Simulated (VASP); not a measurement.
# BN (P-6m2) in VASP: relaxation of cell and atoms with r2SCAN

Aim: the relaxation of cell and atoms of BN with r2SCAN.

Everything below comes from runs of VASP 6.6.1. Logs are shortened: lines on timing, memory, paths and dates and some standing lists are left out, and cuts for length are marked.

### Step 1. The cell of the first run

Symmetry: P-6m2, No. 187, hexagonal system. Conventional cell: a = 2.510 Å, b = 2.510 Å, c = 6.690 Å, α = 90.00°, β = 90.00°, γ = 120.00°. B (site symmetry -6m2) has 3 N at 1.45 Å within 1.9 Å. B (site symmetry -6m2) has 3 N at 1.45 Å within 1.9 Å. N (site symmetry -6m2) has 3 B at 1.45 Å within 1.9 Å. Within 1.9 Å of N (site symmetry -6m2) lie 3 B at 1.45 Å.

### Step 2. Relaxation of cell and atoms, r2SCAN

File POSCAR:

```
BN
1.0
    2.5099983704      0.0000000000      0.0000000000
   -1.2549991852      2.1737223522      0.0000000000
    0.0000000000      0.0000000000      6.6900000000
B N
2 2
Direct
    0.0000000000      0.0000000000      0.5000000000
    0.3333333333      0.6666666667      0.0000000000
    0.0000000000      0.0000000000      0.0000000000
    0.6666666667      0.3333333333      0.5000000000
```

File INCAR.step1:

```
  PREC = Accurate
  ENCUT = 600
  ISMEAR = 0
  SIGMA = 0.02
  LREAL = F
  LASPH = T
  NELM = 100
  GGA = PE
  ALGO = Normal
  EDIFF = 1E-4
  LWAVE = T
  LCHARG = F
```

File INCAR.step2:

```
  PREC = Accurate
  ENCUT = 600
  EDIFF = 1E-6
  ISMEAR = 0
  SIGMA = 0.02
  LREAL = F
  LASPH = T
  NELM = 100
  ALGO = Normal
  ISIF = 3
  LWAVE = F
  LCHARG = F
  METAGGA = R2SCAN
  LMIXTAU = T
  IBRION = 2
  NSW = 100
  EDIFFG = -0.005
  ISTART = 1
```

File KPOINTS:

```
regular mesh
0
Gamma
  12 12 4
```

Potentials or basis: VASP PAW PBE potentials, release 64 (B, N).

Run with:

```
$ cat potpaw_PBE.64/B/POTCAR potpaw_PBE.64/N/POTCAR > POTCAR
$ cp INCAR.step1 INCAR
$ mpirun -np 1 vasp_std > vasp.out
$ cp INCAR.step2 INCAR
$ mpirun -np 1 vasp_std > vasp.out
```

OUTCAR:

```text
PREC = Accurate
   ENCUT = 600
   EDIFF = 1E-6
   ISMEAR = 0
   LREAL = F
   LASPH = T
   NELM = 100
   ISIF = 3
   METAGGA = R2SCAN
   IBRION = 2
   NSW = 100
   EDIFFG = -0.005
   ISTART = 1

 ion  position               nearest neighbor table
   1  0.000  0.000  0.500-   4 1.45   4 1.45   4 1.45
   2  0.333  0.667  0.000-   3 1.45   3 1.45   3 1.45
   3  0.000  0.000  0.000-   2 1.45   2 1.45   2 1.45
   4  0.667  0.333  0.500-   1 1.45   1 1.45   1 1.45

  LATTYP: Found a hexagonal cell.
 ALAT       =     2.5099983704
 C/A-ratio  =     2.6653403759

  Lattice vectors:

 A1 = (   2.5099983704,   0.0000000000,   0.0000000000)
 A2 = (  -1.2549991852,   2.1737223522,   0.0000000000)
 A3 = (   0.0000000000,   0.0000000000,   6.6900000000)

Analysis of symmetry for initial positions (statically):
=====================================================================
 Subroutine PRICEL returns:
 Original cell was already a primitive cell.

 Routine SETGRP: Setting up the symmetry group for a
 hexagonal supercell.

 Subroutine GETGRP returns: Found 12 space group operations
 (whereof 12 operations were pure point group operations)
 out of a pool of 24 trial point group operations.

The static configuration has the point symmetry D_3h.

Analysis of symmetry for dynamics (positions and initial velocities):
=====================================================================
 Subroutine PRICEL returns:
 Original cell was already a primitive cell.

 Routine SETGRP: Setting up the symmetry group for a
 hexagonal supercell.

 Subroutine GETGRP returns: Found 12 space group operations
 (whereof 12 operations were pure point group operations)
 out of a pool of 24 trial point group operations.

The dynamic configuration has the point symmetry D_3h.

 Subroutine INISYM returns: Found 12 space group operations
 (whereof 12 operations are pure point group operations),
 and found     1 'primitive' translations

----------------------------------------------------------------------------------------

                                     Primitive cell

  volume of cell :      36.5009

  direct lattice vectors                    reciprocal lattice vectors
[... 101 lines left out ...]
   PSTRESS=    0.0 pullay stress
   NELECT =      16.0000    total number of electrons
   NUPDOWN=      -1.0000    fix difference up-down
   EMIN   =  10.00;   EMAX   =-10.00  energy-range for DOS
   EFERMI =   0.00;   METHOD = LEGACY
   ISMEAR =     0;   SIGMA  =   0.02  broadening in eV -4-tet -1-fermi 0-gaus
   EFERMI_NEDOS =   21; number of points for ismear=-14 and -15
   IALGO  =     38    algorithm
   IMIX   =      4    mixing-type and parameters
     AMIX     =   0.40;   BMIX     =  1.00
     AMIX_MAG =   1.60;   BMIX_MAG =  1.00
  volume/ion in A,a.u.               =       9.13        61.58
  Fermi-wavevector in a.u.,A,eV,Ry     =   1.243599  2.350061 21.041925  1.546538
  Thomas-Fermi vector in A             =   2.377902
   LORBIT       =      0    0 simple, 1 ext, 2 COOP (PROOUT), +10 PAW based schemes
   METAGGA = R2SCAN    functional components
   LHFCALC =     F    Hartree Fock is set to
   AEXX    =    0.0000 exact exchange contribution
   IVDW    =     0    specifies the selected vdW correction
   LEPSILON=     F    determine dielectric tensor
   LRPA    =     F    only Hartree local field effects (RPA)
 conjugate gradient relaxation of ions
 non-spin polarized calculation
 Gauss-broadening in eV      SIGMA  =   0.02
  energy-cutoff  :      600.00
  volume of cell :       36.50
 maximum number of plane-waves:      1248
 NGX is ok and might be reduce to    20

--------------------------------------- Ionic step        1  -------------------------------------------

 number of electron      16.0000001 magnetization

 Free energy of the ion-electron system (eV)
  ---------------------------------------------------
  ext. energy  EPLUGINS =         0.00000000
  ---------------------------------------------------
  free energy    TOTEN  =       -38.59660758 eV

  energy without entropy =      -38.59660758  energy(sigma->0) =      -38.59660758

------------------------ aborting loop because EDIFF is reached ----------------------------------------

  FORCE on cell =-STRESS in cart. coord.  units (eV):
  Direction    XX          YY          ZZ          XY          YZ          ZX
  --------------------------------------------------------------------------------------
  -------------------------------------------------------------------------------------
  Total       -0.7636482     -0.7636482      0.1156633      0.0000000     -0.0000000      0.0000000
  in kB      -33.5197133    -33.5197133      5.0769451      0.0000000     -0.0000000      0.0000000
  external PRESSURE =     -20.6541605 kB  Pullay stress =       0.0000000 kB
[... 253 lines left out ...]
--------------------------------------- Ionic step        8  -------------------------------------------

 number of electron      16.0000003 magnetization

 Free energy of the ion-electron system (eV)
  ---------------------------------------------------
  ext. energy  EPLUGINS =         0.00000000
  ---------------------------------------------------
  free energy    TOTEN  =       -38.60009934 eV

  energy without entropy =      -38.60009934  energy(sigma->0) =      -38.60009934

 E-fermi :   1.9880     XC(G=0): -10.5583

 val. band max:        1.8403662840   @ k =   0.3333   0.3333   0.5000
 cond. band min:       6.8117638823   @ k =   0.5000   0.0000   0.0000
 fundamental gap:      4.9713975983
 Fermi energy:         1.9879520571

 k-point     1 :       0.0000    0.0000    0.0000
  band No.  band energies     occupation
      1     -16.9881      2.00000
      2     -16.7438      2.00000
      3      -4.4661      2.00000
      4      -2.5656      2.00000
      5       0.4196      2.00000
      6       0.4196      2.00000
      7       0.4993      2.00000
      8       0.4993      2.00000
      9       7.2391      0.00000
     10      12.4784      0.00000
     11      14.1301      0.00000
     12      14.1301      0.00000
[... 331 lines left out ...]
 k-point    24 :       0.3333    0.0000    0.2500
  band No.  band energies     occupation
      1     -14.9167      2.00000
      2     -14.7778      2.00000
      3      -5.4060      2.00000
      4      -5.3082      2.00000
      5      -1.9278      2.00000
      6      -1.8447      2.00000
      7      -1.3456      2.00000
      8      -0.2977      2.00000
      9       9.3321      0.00000
     10       9.8217      0.00000
     11      11.3348      0.00000
     12      12.7866      0.00000

 [... further k-points ...]
[... 5 lines left out ...]
  --------------------------------------------------------------------------------------
  -------------------------------------------------------------------------------------
  Total        0.0016729      0.0016729     -0.0007234      0.0000000     -0.0000000      0.0000000
  in kB        0.0724145      0.0724145     -0.0313141      0.0000000     -0.0000000      0.0000000
  external PRESSURE =       0.0378383 kB  Pullay stress =       0.0000000 kB
[... 19 lines left out ...]
  FREE ENERGIE OF THE ION-ELECTRON SYSTEM (eV)
  ---------------------------------------------------
  free  energy   TOTEN  =       -38.6000993450 eV

  energy  without entropy=      -38.6000993450  energy(sigma->0) =      -38.60009934

 reached required accuracy - stopping structural energy minimisation
```

OSZICAR.step1:

```text
N       E                     dE             d eps       ncg     rms          rms(c)
DAV:   1     0.651939559335E+02    0.65194E+02   -0.86042E+03  1368   0.138E+03
DAV:   2    -0.341180753309E+02   -0.99312E+02   -0.90001E+02  2008   0.280E+02
DAV:   3    -0.386422190301E+02   -0.45241E+01   -0.44944E+01  1804   0.616E+01
DAV:   4    -0.386871721375E+02   -0.44953E-01   -0.44930E-01  1680   0.649E+00
DAV:   5    -0.386878019279E+02   -0.62979E-03   -0.62972E-03  1728   0.791E-01    0.112E+01
DAV:   6    -0.355231933804E+02    0.31646E+01   -0.79706E+00  1596   0.246E+01    0.501E+00
DAV:   7    -0.352491714429E+02    0.27402E+00   -0.47301E-01  1720   0.650E+00    0.311E+00
DAV:   8    -0.351707669950E+02    0.78404E-01   -0.30199E-01  1680   0.427E+00    0.434E-01
DAV:   9    -0.351667177689E+02    0.40492E-02   -0.14032E-02  1628   0.112E+00    0.185E-01
DAV:  10    -0.351675637926E+02   -0.84602E-03   -0.12028E-03  1692   0.312E-01    0.391E-02
DAV:  11    -0.351676341471E+02   -0.70355E-04   -0.79666E-05  1244   0.938E-02
   1 F= -.35167634E+02 E0= -.35167634E+02  d E =-.375309E-24
```

It took 5.1 min on 1 thread of Intel Xeon 6975P-C (Granite Rapids), shared host; peak memory 0.17 GiB.

What came out:

* Free energy: -38.6001 eV
* Relaxed volume: 9.25 Å³/atom
* Relaxed cell: a = 2.502 Å, b = 2.502 Å, c = 6.826 Å, α = 90.00°, β = 90.00°, γ = 120.00°
* Space group after relaxing (to 0.1 Å): P-6m2 (No. 187)
* Energy gained by relaxing: 0.9 meV/atom
* Ionic steps: 8
* Pressure after relaxing: 0.0 GPa
* Band gap on the k mesh: 4.97 eV (least direct gap 5.21 eV)

The path:
```tsv
step	energy change (eV)	largest force (eV/Å)	pressure (GPa)	volume (Å³)
1	0.0000	0.0000	-2.07	36.50
2	0.0070	0.0000	4.80	35.88
3	-0.0024	0.0000	0.19	36.29
4	-0.0026	0.0000	0.18	36.33
5	-0.0029	0.0000	0.14	36.47
6	-0.0033	0.0000	0.06	36.73
7	-0.0034	0.0000	-0.05	37.25
8	-0.0035	0.0000	0.00	37.01
```

Final structure:
```
B N
1.0
     2.50229    0.00000    0.00000
    -1.25114    2.16705    0.00000
     0.00000    0.00000    6.82584
B N
2 2
Direct
  0.00000 0.00000 0.50000
  0.33333 0.66667 0.00000
  0.00000 0.00000 0.00000
  0.66667 0.33333 0.50000
```

Caveat: the PAW data sets were made with another functional, which shifts forces and pressure a little.
